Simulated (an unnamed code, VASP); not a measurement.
**CsCl: VASP beside the unnamed code**

```
Cs Cl
1.0
     4.17957   -0.08246   -0.08246
    -0.08246    4.17957    0.08246
    -0.08246    0.08246    4.17957
Cs Cl
1 1
Direct
  0.00000 0.00000 0.00000
  0.50000 0.50000 0.50000
```

Alike in both runs: task single point; functional PBEsol; k mesh 6 × 6 × 6; occupations gaussian, width 0.02 eV; no spin polarisation.

```csv
,VASP,unnamed code
version,VASP 6.6.1,unnamed code
potentials or method,"VASP PAW PBE potentials, release 64 (Cs_sv, Cl), cutoff 520 eV","scalar-relativistic, plane waves, PAW"
valence electrons in the cell,16,16
```

VASP gave:

* gap on the k mesh at the Fermi level (eV): 4.87
* least direct gap on the mesh (eV): 4.87
* pressure (GPa): -1.1
* traceless stress, the component that is largest in VASP (GPa): 0.12

Q: What did the unnamed code give for the same quantities?

A: gap on the k mesh at the Fermi level (eV): 4.88; least direct gap on the mesh (eV): 4.88; pressure (GPa): -1.1; traceless stress, the component that is largest in VASP (GPa): 0.11.

VASP's potentials were made for PBE, not for PBEsol.

Neither program's run includes spin-orbit coupling.
